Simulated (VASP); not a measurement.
The system is SnS.

```
Sn S
1.0
    11.41966    0.00000    0.00000
     0.00000    4.06520    0.00000
     0.00000    0.00000    4.41900
Sn S
4 4
Direct
  0.88060 0.75000 0.88020
  0.61940 0.25000 0.38020
  0.38060 0.75000 0.61980
  0.11940 0.25000 0.11980
  0.14920 0.75000 0.52070
  0.35080 0.25000 0.02070
  0.64920 0.75000 0.97930
  0.85080 0.25000 0.47930
```

Base run:

```yaml
Program: VASP 6.6.1
Functional: PBEsol
Dispersion: D4
Potentials_or_basis: VASP PAW PBE potentials, release 64 (Sn_d, S)
Cutoff: 500 eV
k_mesh: 3 × 7 × 6
Occupations: fermi-dirac, width 0.05 eV
Spin: no spin polarisation
```

Its results: band gap on the k mesh 1.02 eV (least direct gap 1.08 eV); pressure -2.6 GPa; largest force 0.644 eV/Å.

Q: The run is repeated on the same cell with these changes: functional from PBEsol to SVWN5; dispersion from D4 to none. What comes out?

A: Band gap on the k mesh 1.03 eV (least direct gap 1.11 eV); pressure -5.2 GPa; largest force 0.403 eV/Å.

Several settings changed at once.

Caveats: the PAW data sets were made with another functional, which shifts forces and pressure a little; spin-orbit coupling is left out, which moves the levels of the heavy elements; the cell stands under tension (at least some runs).

A k mesh can miss the band edges.

Wall times with 8 atoms in the input: SVWN5 single point, 3.6 min on one MPI rank of Intel Xeon Platinum 8259CL (Skylake/Cascade Lake); PBEsol+D4 single point, 6.7 min on one MPI rank of AMD EPYC 9755. Launch command: `mpirun -np 1 vasp_std > vasp.out`. Each time covers all that its run computed. The hosts were shared with other jobs, which can slow a run.
